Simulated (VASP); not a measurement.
TePt2:

```
Te Pt
1.0
     3.33469    0.00000    0.00000
    -1.66735    2.88793    0.00000
     0.00000    0.00000    7.34459
Te Pt
1 2
Cartesian
  0.0000 0.0000 3.6723
  0.0000 0.0000 1.4443
  0.0000 0.0000 5.9003
```

The cell was generated, and may not be a known phase.

```yaml
Program: VASP 6.6.1
Task: relaxation of cell and atoms
Functional: PBE
Potentials_or_basis: VASP PAW PBE potentials, release 64 (Te, Pt)
Cutoff: 500 eV
k_mesh: 7 × 7 × 3
Occupations: gaussian, width 0.2 eV
Spin: no spin polarisation
```

At the start: pressure 10.2 GPa; volume 23.58 Å³/atom.

Problem. Where does the relaxation end?

Solution. Over 13 steps the energy falls by 880.0 meV/atom and the volume is 19.85 Å³/atom (-15.8 %); space group P6/mmm (No. 191, to 0.1 Å) before and after.

The path:
```csv
step,energy change (eV),largest force (eV/Å),pressure (GPa),volume (Å³)
1,0.0000,6.1393,10.18,70.73
2,-0.4506,0.4444,-15.65,82.82
3,-0.6603,0.2654,-16.81,81.41
4,-0.9169,0.1387,-17.44,79.91
5,-1.5288,0.5073,-14.89,75.72
6,-1.4777,1.6493,-8.71,73.33
7,-1.5697,0.8068,-13.17,74.83
8,-2.6086,0.5570,-0.06,59.30
9,-2.6086,0.5565,-0.04,59.29
10,-2.6360,0.2241,0.94,59.02
11,-2.6364,0.1664,1.11,58.98
12,-2.6384,0.0457,-1.04,59.94
13,-2.6399,0.0349,-0.23,59.56
```

Final structure:
```cif
data_structure
_symmetry_space_group_name_H-M 'P 1'
_symmetry_Int_Tables_number 1
_cell_length_a 2.9479
_cell_length_b 2.9479
_cell_length_c 7.9138
_cell_angle_alpha 90.000
_cell_angle_beta 90.000
_cell_angle_gamma 120.000
_cell_volume 59.56
loop_
_atom_site_label
_atom_site_type_symbol
_atom_site_fract_x
_atom_site_fract_y
_atom_site_fract_z
_atom_site_occupancy
Te1 Te 0.00000 0.00000 0.50000 1
Pt1 Pt 0.00000 0.00000 0.16449 1
Pt2 Pt 0.00000 0.00000 0.83551 1
```

Caveat: the volume moved by over 15 % at a fixed basis, so the end points are rough; the relaxation stopped at a loose force limit of 0.08 eV/Å, so its end isn't a converged minimum.

The PBE cell relaxation behind this (3 atoms in its input) took 2.5 min of wall time on one MPI rank of Intel Xeon (Emerald Rapids). The command was `mpirun -np 1 vasp_std > vasp.out`. The host was shared, so the time is rough.
